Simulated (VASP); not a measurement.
# Sn (P6_3/mmc) in VASP: relaxation of cell and atoms with LDA

Aim: the relaxation of cell and atoms of Sn with LDA.

Everything below comes from runs of VASP 6.6.1. Logs are shortened: lines on timing, memory, paths and dates and some standing lists are left out, and cuts for length are marked.

**1. The cell of the first run**

It takes space group P6_3/mmc (No. 194, hexagonal). The conventional cell has a = 3.042 Å, b = 3.042 Å, c = 9.888 Å, α = 90.00°, β = 90.00°, γ = 120.00°. Within 4.0 Å of Sn (site symmetry -3m) lie 12 Sn at 3.03 to 3.04 Å. Within 4.0 Å of Sn (site symmetry -6m2) lie 12 Sn at 3.03 to 3.04 Å.

This isn't the form of Sn at room conditions, which is tetragonal (white tin).

**2. Relaxation of cell and atoms, LDA, target pressure 27 GPa, at which the enthalpy is minimised**

Input file INCAR:

```
  ALGO = Normal
  EDIFF = 1E-6
  EDIFFG = -0.005
  ENCUT = 600
  GGA = CA
  IBRION = 2
  ISIF = 3
  ISMEAR = -1
  LASPH = True
  LCHARG = False
  LREAL = False
  LWAVE = False
  NELM = 80
  NSW = 60
  PREC = Accurate
  PSTRESS = 270.0
  SIGMA = 0.1
```

Input file KPOINTS:

```
k-points
0
Gamma
  11 11 3
```

Input file POSCAR:

```
Sn
1.0
    3.0424407923      0.0000000000      0.0000000000
   -1.5212203961      2.6348310156      0.0000000000
    0.0000000000      0.0000000000      9.8879325749
Sn
4
Direct
    0.0000000000      0.0000000000      0.0000000000
    0.0000000000      0.0000000000      0.5000000000
    0.3333333333      0.6666666667      0.2500000000
    0.6666666667      0.3333333333      0.7500000000
```

Potentials or basis: VASP PAW LDA potentials, release 64 (Sn_d).

Run with:

```console
> cat potpaw_LDA.64/Sn_d/POTCAR > POTCAR
> mpirun -np 1 vasp_std > vasp.out
```

OUTCAR:

```text
EDIFF = 1E-6
   EDIFFG = -0.005
   ENCUT = 600
   GGA = CA
   IBRION = 2
   ISIF = 3
   ISMEAR = -1
   LASPH = True
   LREAL = False
   NELM = 80
   NSW = 60
   PREC = Accurate
   PSTRESS = 270.0

 ion  position               nearest neighbor table
   1  0.000  0.000  0.000-   3 3.03   4 3.03   3 3.03   4 3.03   4 3.03   3 3.03
   2  0.000  0.000  0.500-   3 3.03   4 3.03   3 3.03   4 3.03   4 3.03   3 3.03
   3  0.333  0.667  0.250-   1 3.03   2 3.03   1 3.03   2 3.03   1 3.03   2 3.03
   4  0.667  0.333  0.750-   1 3.03   2 3.03   1 3.03   2 3.03   1 3.03   2 3.03

  LATTYP: Found a hexagonal cell.
 ALAT       =     3.0424407923
 C/A-ratio  =     3.2500000000

  Lattice vectors:

 A1 = (   3.0424407923,   0.0000000000,   0.0000000000)
 A2 = (  -1.5212203961,   2.6348310156,   0.0000000000)
 A3 = (   0.0000000000,   0.0000000000,   9.8879325749)

Analysis of symmetry for initial positions (statically):
=====================================================================
 Subroutine PRICEL returns:
 Original cell was already a primitive cell.

 Routine SETGRP: Setting up the symmetry group for a
 hexagonal supercell.

 Subroutine GETGRP returns: Found 24 space group operations
 (whereof 12 operations were pure point group operations)
 out of a pool of 24 trial point group operations.

The static configuration has the point symmetry D_3d.
 The point group associated with its full space group is D_6h.

Analysis of symmetry for dynamics (positions and initial velocities):
=====================================================================
 Subroutine PRICEL returns:
 Original cell was already a primitive cell.

 Routine SETGRP: Setting up the symmetry group for a
 hexagonal supercell.

 Subroutine GETGRP returns: Found 24 space group operations
 (whereof 12 operations were pure point group operations)
 out of a pool of 24 trial point group operations.

The dynamic configuration has the point symmetry D_3d.
 The point group associated with its full space group is D_6h.

 Subroutine INISYM returns: Found 24 space group operations
 (whereof 12 operations are pure point group operations),
 and found     1 'primitive' translations

----------------------------------------------------------------------------------------

                                     Primitive cell

  volume of cell :      79.2648

  direct lattice vectors                    reciprocal lattice vectors
     3.042440792  0.000000000  0.000000000     0.328683471  0.189765490  0.000000000
    -1.521220396  2.634831016  0.000000000     0.000000000  0.379530981  0.000000000
     0.000000000  0.000000000  9.887932575     0.000000000  0.000000000  0.101133376

  length of vectors
     3.042440792  3.042440792  9.887932575     0.379530981  0.379530981  0.101133376

  position of ions in fractional coordinates (direct lattice)
     0.000000000  0.000000000  0.000000000
     0.000000000  0.000000000  0.500000000
     0.333333333  0.666666667  0.250000000
     0.666666667  0.333333333  0.750000000

  ion indices of the primitive-cell ions
   primitive index   ion index
                 1           1
                 2           2
                 3           3
                 4           4

----------------------------------------------------------------------------------------

 KPOINTS: k-points

Automatic generation of k-mesh.
 Grid dimensions read from file:
 generate k-points for:   11   11    3

 Generating k-lattice:

  Cartesian coordinates                     Fractional coordinates (reciprocal lattice)
     0.029880316  0.017251408  0.000000000     0.090909091  0.000000000  0.000000000
     0.000000000  0.034502816  0.000000000     0.000000000  0.090909091  0.000000000
     0.000000000  0.000000000  0.033711125     0.000000000  0.000000000  0.333333333

  Length of vectors
     0.034502816  0.034502816  0.033711125

  Shift w.r.t. Gamma in fractional coordinates (k-lattice)
     0.000000000  0.000000000  0.000000000

 Subroutine IBZKPT returns following result:
 ===========================================

 Found     32 irreducible k-points:

 Following reciprocal coordinates:
            Coordinates               Weight
  0.000000  0.000000  0.000000      1.000000
  0.090909  0.000000  0.000000      6.000000
  0.181818  0.000000  0.000000      6.000000
  0.272727  0.000000  0.000000      6.000000
  0.363636  0.000000  0.000000      6.000000
  0.454545  0.000000  0.000000      6.000000
[... 16 lines left out ...]
  0.090909  0.090909  0.333333     12.000000
  0.181818  0.090909  0.333333     24.000000
 [... further k-points ...]
   k-points           NKPTS =     32   k-points in BZ     NKDIM =     32   number of bands    NBANDS=     33
   number of dos      NEDOS =    301   number of ions     NIONS =      4
   total plane-waves  NPLWV =  46080
   dimension x,y,z NGX =    24 NGY =   24 NGZ =   80
   dimension x,y,z NGXF=    48 NGYF=   48 NGZF=  160
   ions per type =               4
   NGX,Y,Z   is equivalent  to a cutoff of  13.11, 13.11, 13.45 a.u.
   NGXF,Y,Z  is equivalent  to a cutoff of  26.23, 26.23, 26.90 a.u.
 SYSTEM =  unknown system
   PREC   = accura    normal or accurate (medium, high low for compatibility)
   ISTART =      0    job   : 0-new  1-cont  2-samecut
   ICHARG =      2    charge: 1-file 2-atom 10-const
   ISPIN  =      1    spin polarized calculation?
   LNONCOLLINEAR =      F non collinear calculations
   LSORBIT =      F    spin-orbit coupling
   LASPH  =      T    aspherical Exc in radial PAW
   ENCUT  =  600.0 eV  44.10 Ry    6.64 a.u.   6.08  6.08 19.75*2*pi/ulx,y,z
   NELM   =     80;   NELMIN=  2; NELMDL= -5     # of ELM steps
   EDIFF  = 0.1E-05   stopping-criterion for ELM
   LREAL  =      F    real-space projection
   EDIFFG = -.5E-02   stopping-criterion for IOM
   NSW    =     60    number of steps for IOM
   IBRION =      2    ionic relax: 0-MD 1-quasi-New 2-CG
   NFREE  =      1    steps in history (QN), initial steepest desc. (CG)
   ISIF   =      3    stress and relaxation
   ISYM   =      2    0-nonsym 1-usesym 2-fastsym
   POTIM  = 0.5000    time-step for ionic-motion
   TEBEG  =    0.0;   TEEND  =   0.0 temperature during run
   PSTRESS=  270.0 pullay stress
   NELECT =      56.0000    total number of electrons
   NUPDOWN=      -1.0000    fix difference up-down
   EMIN   =  10.00;   EMAX   =-10.00  energy-range for DOS
   EFERMI =   0.00;   METHOD = LEGACY
   ISMEAR =    -1;   SIGMA  =   0.10  broadening in eV -4-tet -1-fermi 0-gaus
   EFERMI_NEDOS =   21; number of points for ismear=-14 and -15
   IALGO  =     38    algorithm
   IMIX   =      4    mixing-type and parameters
     AMIX     =   0.40;   BMIX     =  1.00
     AMIX_MAG =   1.60;   BMIX_MAG =  1.00
  volume/ion in A,a.u.               =      19.82       133.73
  Fermi-wavevector in a.u.,A,eV,Ry     =   1.458067  2.755346 28.925419  2.125958
  Thomas-Fermi vector in A             =   2.574795
   LORBIT       =      0    0 simple, 1 ext, 2 COOP (PROOUT), +10 PAW based schemes
   GGA     = CA    functional components
   LHFCALC =     F    Hartree Fock is set to
   AEXX    =    0.0000 exact exchange contribution
   IVDW    =     0    specifies the selected vdW correction
   LEPSILON=     F    determine dielectric tensor
   LRPA    =     F    only Hartree local field effects (RPA)
 conjugate gradient relaxation of ions
 non-spin polarized calculation
  energy-cutoff  :      600.00
  volume of cell :       79.26
 maximum number of plane-waves:      2670
   NGX = 13   NGY = 13   NGZ = 39

--------------------------------------- Ionic step        1  -------------------------------------------

 number of electron      55.9999972 magnetization

 Free energy of the ion-electron system (eV)
  ---------------------------------------------------
  ext. energy  EPLUGINS =         0.00000000
  ---------------------------------------------------
  free energy    TOTEN  =       -16.18635122 eV

  energy without entropy =      -16.14518549  energy(sigma->0) =      -16.16576836

------------------------ aborting loop because EDIFF is reached ----------------------------------------

  FORCE on cell =-STRESS in cart. coord.  units (eV):
  Direction    XX          YY          ZZ          XY          YZ          ZX
  --------------------------------------------------------------------------------------
  -------------------------------------------------------------------------------------
  Total       13.7468581     13.7468581     15.1189805      0.0000000      0.0000000      0.0000000
  in kB      277.8648640    277.8648640    305.5995365      0.0000000      0.0000000      0.0000000
  external PRESSURE =      17.1097548 kB  Pullay stress =     270.0000000 kB
[... 145 lines left out ...]
  enthalpy is  TOTEN    =        -2.8372023033 eV   P V=       13.4660629039

--------------------------------------- Ionic step        5  -------------------------------------------

 number of electron      55.9999995 magnetization

 Free energy of the ion-electron system (eV)
  ---------------------------------------------------
  ext. energy  EPLUGINS =         0.00000000
  ---------------------------------------------------
  free energy    TOTEN  =       -16.32440259 eV

  energy without entropy =      -16.28104584  energy(sigma->0) =      -16.30272422

 E-fermi :  12.2756     XC(G=0): -12.1271

 val. band max:       12.2408045394   @ k =   0.1818   0.1818   0.3333
 cond. band min:      12.2770378608   @ k =   0.3636   0.1818   0.0000
 fundamental gap:      0.0362333214
 Fermi energy:        12.2756078057

 k-point     1 :       0.0000    0.0000    0.0000
  band No.  band energies     occupation
      1      -9.6616      2.00000
      2      -9.6399      2.00000
      3      -9.6109      2.00000
      4      -9.6062      2.00000
      5      -9.5965      2.00000
      6      -9.5965      2.00000
[... 853 lines left out ...]
     32      17.1327      0.00000
     33      17.6786      0.00000

 [... further k-points ...]

------------------------ aborting loop because EDIFF is reached ----------------------------------------

  FORCE on cell =-STRESS in cart. coord.  units (eV):
  Direction    XX          YY          ZZ          XY          YZ          ZX
  --------------------------------------------------------------------------------------
  -------------------------------------------------------------------------------------
  Total       13.4837013     13.4837013     13.4929392      0.0000000     -0.0000000      0.0000000
  in kB      269.9401934    269.9401934    270.1251345      0.0000000     -0.0000000      0.0000000
  external PRESSURE =       0.0018404 kB  Pullay stress =     270.0000000 kB
[... 19 lines left out ...]
  FREE ENERGIE OF THE ION-ELECTRON SYSTEM (eV)
  ---------------------------------------------------
  free  energy   TOTEN  =       -16.3244025928 eV

  energy  without entropy=      -16.2810458435  energy(sigma->0) =      -16.30272422

  enthalpy is  TOTEN    =        -2.8377139452 eV   P V=       13.4866886476

 reached required accuracy - stopping structural energy minimisation
```

It took 94 s on 1 thread of Intel Xeon 6975P-C (Granite Rapids), shared host; peak memory 0.22 GiB.

What came out:

```
Free energy                                                : -16.3244 eV
Relaxed volume                                             : 20.01 Å³/atom
Relaxed cell                                               : a = 3.041 Å, b = 3.041 Å, c = 9.995 Å, α = 90.00°, β = 90.00°, γ = 120.00°
Space group after relaxing (to 0.1 Å)                      : P6_3/mmc (No. 194)
Energy change on relaxing (the run minimises the enthalpy) : -34.5 meV/atom
Ionic steps                                                : 5
Pressure after relaxing                                    : 27.0 GPa
Band gap on the k mesh                                     : zero (bands 28 and 29 overlap by 10.24 eV)
```

The path:
```tsv
step	energy change (eV)	largest force (eV/Å)	pressure (GPa)	volume (Å³)
1	0.0000	0.0000	28.71	79.26
2	-0.4018	0.0000	23.58	81.71
3	-0.1687	0.0000	26.54	80.22
4	-0.1169	0.0000	27.28	79.91
5	-0.1381	0.0000	27.00	80.03
```

Final structure:
```
CELL_PARAMETERS angstrom
3.04066 0.00000 0.00000
-1.52033 2.63329 0.00000
0.00000 0.00000 9.99505
ATOMIC_POSITIONS crystal
Sn 0.00000 0.00000 0.00000
Sn 0.00000 0.00000 0.50000
Sn 0.33333 0.66667 0.25000
Sn 0.66667 0.33333 0.75000
```

Caveat: the cell is relaxed towards a set pressure, so the run minimises the enthalpy, not the energy; spin-orbit coupling is left out, which moves the levels of the heavy elements.

The gap in the log of VASP goes by the Fermi energy; the results here count the filled bands.